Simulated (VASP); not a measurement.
# Ga34SiN36 (a cell with a defect) in VASP: notebook, part 2 of 2

VASP 6.6.1. Earlier steps stand in the parts before.

## (3) Single point, PBE

Contents of INCAR:

```
SYSTEM = Ga34SiN36
PREC = Accurate ; ENCUT = 520
EDIFF = 1E-6 ; ISMEAR = 0
SIGMA = 0.01 ; LREAL = Auto
LASPH = .TRUE. ; NELM = 120
ALGO = Normal ; ISIF = 2
LWAVE = .FALSE. ; LCHARG = .FALSE.
GGA = PE ; NBANDS = 354
GGA_COMPAT = .FALSE. ; ISYM = -1
```

Contents of KPOINTS:

```
explicit points
1
Reciprocal
  0.25000000   0.25000000   0.25000000 1
```

Contents of POSCAR:

```
Ga34SiN36
1.0
    9.6558640382      0.0000000010      0.0000000000
   -4.8279320182      8.3622235510      0.0000000000
    0.0000000000      0.0000000000     10.4870679900
Ga N Si
34 36 1
Direct
    0.2238198712      0.1123110219      0.2504748370
    0.1145630032      0.2279158944      0.4951451712
    0.2223268728      0.1122392104      0.7491610457
    0.1121720398      0.2246883475      0.9986813462
    0.1156874016      0.5550480341      0.4954916321
    0.2264162909      0.4465655248      0.7448049965
    0.1122889268      0.5547159507      0.9985115620
    0.2236540530      0.7775346038      0.2506318867
    0.1097025058      0.8887886314      0.5003008794
    0.2224298904      0.7769752410      0.7492470150
    0.1104748073      0.8888847108      0.9995684243
    0.5550653747      0.1097729243      0.2508174038
    0.4414013780      0.2225977488      0.5025182871
    0.5565800891      0.1114957868      0.7499554813
    0.4441179375      0.2215878694      0.9994758074
    0.5519034517      0.4416131805      0.2520379966
    0.5570114906      0.4457269703      0.7489732163
    0.4417015020      0.5540431635      0.9978499540
    0.5511030403      0.7737796174      0.2532921040
    0.4413046091      0.8849213998      0.5023666891
    0.5570574475      0.7779156351      0.7492819520
    0.4443082410      0.8891990117      0.9998589882
    0.8879813638      0.1112325438      0.2524093371
    0.7781388589      0.2225325081      0.4996227603
    0.8916828297      0.1129784579      0.7486422119
    0.7780284200      0.2224786607      0.9996621606
    0.8883956227      0.4424186059      0.2516314871
    0.7763507106      0.5567056387      0.5017105481
    0.8916466825      0.4451910346      0.7486216528
    0.7783214196      0.5559710363      1.0000290609
    0.8878321309      0.7767668091      0.2511526659
    0.7759434126      0.8880512740      0.5014553631
    0.8893975500      0.7781675067      0.7503100449
    0.7780003739      0.8894407367      1.0002681126
    0.2213921411      0.1105073174      0.4378156971
    0.1194063301      0.2380240124      0.1902090925
    0.2211934847      0.1114532206      0.9386412082
    0.1132323080      0.2244673000      0.6846482509
    0.1995623158      0.4338525409      0.4143000951
    0.1188919689      0.5471813459      0.1900702125
    0.2210795124      0.4440361702      0.9359241712
    0.1132927864      0.5556067267      0.6846578313
    0.2207745219      0.7782835593      0.4379195670
    0.1104975066      0.8882797777      0.1885242829
    0.2214434656      0.7771203192      0.9387748183
    0.1118622265      0.8892796360      0.6887622501
    0.5546586838      0.1103841242      0.4389982016
    0.4434951763      0.2200575129      0.1870659890
    0.5558686774      0.1113379716      0.9383865844
    0.4448732319      0.2220258492      0.6898136051
    0.5654946712      0.4316453412      0.4338283540
    0.4240091793      0.5437452960      0.1927983111
    0.5558655447      0.4440936165      0.9408401002
    0.4486740105      0.5579830907      0.7049118065
    0.5638462231      0.7981842031      0.4348147742
    0.4437673837      0.8880008998      0.1878303711
    0.5557132797      0.7784076428      0.9415531800
    0.4448768869      0.8894077367      0.6898616739
    0.8888655176      0.1107873461      0.4393041906
    0.7775401288      0.2214403131      0.1882922977
    0.8901083985      0.1119641295      0.9386686036
    0.7787184626      0.2226874443      0.6883638221
    0.8888710850      0.4454134603      0.4386200806
    0.7776868185      0.5550856937      0.1880727058
    0.8902164692      0.4451548255      0.9386073672
    0.7799800651      0.5560551723      0.6895450114
    0.8879775650      0.7777268537      0.4391139615
    0.7766023630      0.8875703946      0.1887986923
    0.8887118830      0.7780032572      0.9386896398
    0.7797964077      0.8905270230      0.6897569927
    0.2176221715      0.4418417914      0.2514459318
```

Potentials or basis: VASP PAW PBE potentials, release 64 (Ga_d, N, Si).

On the command line:

```console
> cat potpaw_PBE.64/Ga_d/POTCAR potpaw_PBE.64/N/POTCAR potpaw_PBE.64/Si/POTCAR > POTCAR
> mpirun -np 1 vasp_std > vasp.out
```

It took 33 min on 1 thread of Intel Xeon Platinum 8559C (Emerald Rapids), shared host; peak memory 0.93 GiB.

The run converged. Its results:

* Free energy: -434.4539 eV
* Pressure: -0.9 GPa
* Largest force: 0.029 eV/Å

Forces on the atoms (eV/Å):
```
Ga   0.011  0.000  0.002
Ga   0.000  0.008 -0.002
Ga   0.005  0.001  0.002
Ga   0.000 -0.006  0.001
Ga   0.015 -0.004 -0.003
Ga   0.006  0.003 -0.004
Ga  -0.005  0.003  0.000
Ga   0.006  0.010  0.005
Ga  -0.003  0.001 -0.003
Ga   0.003  0.005  0.002
Ga  -0.003 -0.002  0.000
Ga  -0.002 -0.003  0.000
Ga  -0.002  0.016 -0.005
Ga   0.000  0.000 -0.003
Ga   0.004 -0.002 -0.001
Ga   0.003 -0.006  0.013
Ga  -0.008  0.005 -0.011
Ga   0.010  0.006 -0.010
Ga  -0.003  0.012  0.014
Ga   0.016 -0.009 -0.003
Ga  -0.001 -0.008 -0.009
Ga   0.003  0.004 -0.002
Ga  -0.014 -0.001  0.009
Ga   0.001  0.002 -0.001
Ga  -0.006 -0.003 -0.003
Ga  -0.003 -0.001 -0.001
Ga  -0.005 -0.008  0.009
Ga  -0.012 -0.003 -0.001
Ga  -0.004 -0.004 -0.001
Ga  -0.001  0.001 -0.005
Ga  -0.002 -0.003  0.003
Ga  -0.014 -0.004 -0.002
Ga  -0.001  0.001 -0.005
Ga   0.000 -0.001 -0.006
N    0.001 -0.002  0.001
N    0.004  0.013 -0.010
N    0.000 -0.001  0.002
N    0.001  0.002  0.003
N   -0.007  0.000  0.013
N    0.017 -0.005 -0.009
N   -0.002  0.000  0.009
N    0.002 -0.002  0.002
N   -0.002  0.001  0.000
N   -0.003  0.001 -0.003
N    0.000  0.000  0.000
N    0.001  0.000  0.001
N    0.000  0.000 -0.001
N   -0.002  0.001 -0.004
N    0.000  0.000  0.001
N    0.000 -0.002 -0.001
N    0.002 -0.001  0.005
N   -0.025 -0.015  0.002
N    0.004 -0.001  0.005
N    0.004  0.002  0.001
N   -0.002  0.000  0.001
N   -0.001 -0.005 -0.004
N   -0.001  0.003  0.002
N    0.000  0.001 -0.001
N    0.002 -0.003 -0.003
N    0.001  0.002 -0.005
N    0.001 -0.002  0.000
N   -0.001 -0.001  0.002
N   -0.004 -0.002 -0.004
N    0.001  0.001 -0.002
N   -0.002  0.001  0.001
N    0.000 -0.001  0.002
N    0.001 -0.001 -0.001
N    0.004 -0.002 -0.001
N    0.000  0.001  0.001
N    0.002  0.000  0.004
Si   0.007  0.004  0.012
```

Stress tensor (GPa, compression positive):
```
-0.83 -0.39  0.25
-0.39 -1.62  0.29
 0.25  0.29 -0.27
```

Levels at points of the mesh, in eV from the Fermi level:
| k point | band 310 | band 311 | band 312 | band 313 | band 314 | band 315 | band 316 | band 317 |
| --- | --- | --- | --- | --- | --- | --- | --- | --- |
| (0.25, 0.25, 0.25) | -0.59 | -0.54 | -0.35 | -0.03 | 0.03 | 3.06 | 3.73 | 3.86 |
